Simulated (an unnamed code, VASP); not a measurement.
# NaTi2 in VASP and in the unnamed code

```
CELL_PARAMETERS angstrom
0.00000 4.04017 4.04017
4.04017 0.00000 4.04017
4.04017 4.04017 0.00000
ATOMIC_POSITIONS crystal
Na 0.00000 0.00000 0.00000
Na 0.25000 0.25000 0.25000
Ti 0.62500 0.62500 0.62500
Ti 0.12500 0.62500 0.62500
Ti 0.62500 0.62500 0.12500
Ti 0.62500 0.12500 0.62500
```

Change from the starting cell: species swapped into the TbRh2 type (Fd-3m, No. 227).

Alike in both runs: functional PBE; k mesh 8 × 8 × 8; occupations gaussian, width 0.1 eV; collinear spin.

The unnamed code relaxed the structure, and its values are those at the end. VASP's run is a single point on that final structure, the one shown.

|  | VASP | unnamed code |
| --- | --- | --- |
| version | VASP 6.6.1 | unnamed code |
| potentials or method | VASP PAW PBE potentials, release 64 (Na_pv, Ti_sv) | scalar-relativistic, plane waves, PAW |
| plane-wave cutoff (eV) | 500 | 420 |
| valence electrons in the cell | 62 | 66 |

```csv
,VASP,unnamed code,unnamed code less VASP
gap on the k mesh at the Fermi level (eV),none,none,-
pressure (GPa),-0.2,0.0,+0.12
net moment per atom (μB),0.62,0.62,-0.004
size of the moment on the site where the two differ most (μB),0.69,0.71,+0.022
```

Site moments also hang on the region over which each program counts them. A gap of «none» marks a metal or a gap that the smearing closes. With one functional, cell and mesh, what is left measures potentials, basis and numerics. VASP's potentials hold 62 valence electrons a cell and the unnamed code's 66, so a difference there can come from the potentials and not from the codes.

How long it took:

- unnamed code: 89 s of wall time on 1 thread of an Arm Neoverse V1, started by `dft run input.yaml --threads 1 --pin off --max-ram 2048MiB --backend cpu --events-out ev --progress --plain --runs-dir out`.

Each time is that of a single run on a host shared with other jobs, which can slow it. The unnamed code's time covers its whole relaxation, of 3 steps. The unnamed code was a development build.
